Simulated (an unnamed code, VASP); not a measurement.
**SiC: VASP beside the unnamed code**

```
Si C
1.0
     3.09500    0.00000    0.00000
    -1.54750    2.68035    0.00000
     0.00000    0.00000   15.17000
Si C
6 6
Direct
  0.66667 0.33333 0.45830
  0.33333 0.66667 0.95830
  0.66667 0.33333 0.79170
  0.33333 0.66667 0.29170
  0.00000 0.00000 0.62500
  0.00000 0.00000 0.12500
  0.66667 0.33333 0.33330
  0.33333 0.66667 0.83330
  0.66667 0.33333 0.66670
  0.33333 0.66667 0.16670
  0.00000 0.00000 0.50000
  0.00000 0.00000 0.00000
```

Alike in both runs: task single point; functional PBE; k mesh 10 × 10 × 2; occupations fermi-dirac, width 0.05 eV; no spin polarisation.

|  | VASP | unnamed code |
| --- | --- | --- |
| version | VASP 6.6.1 | unnamed code |
| potentials or method | VASP PAW PBE potentials, release 64 (Si, C) | unnamed-code NC |
| plane-wave cutoff (eV) | 520 | 1116 |
| valence electrons in the cell | 48 | 48 |

VASP gave:

```
gap on the k mesh at the Fermi level (eV)                     : 2.02
least direct gap on the mesh (eV)                             : 3.12
pressure (GPa)                                                : 0.2
traceless stress, the component that is largest in VASP (GPa) : 0.51
rms of the force components (eV/Å)                            : 0.039
```

Q: What did the unnamed code give for the same quantities?

A: gap on the k mesh at the Fermi level (eV): 2.02; least direct gap on the mesh (eV): 3.11; pressure (GPa): 0.4; traceless stress, the component that is largest in VASP (GPa): 0.52; rms of the force components (eV/Å): 0.038.

Atom by atom the forces differ by 0.000 eV/Å (rms over components). With one functional, cell and mesh, what is left measures potentials, basis and numerics.

How long it took:

- unnamed code: 21 s of wall time on 2 threads of an Arm Neoverse V2, started by `dft run input.yaml --threads 2 --pin off --max-ram 5120MiB --backend cpu --events-out ev --progress --plain --runs-dir out`.

Each run was timed once on a host shared with other jobs, which can slow it. A run may also have computed things that aren't shown. The unnamed code was a development build. These times show the scale of the cost.
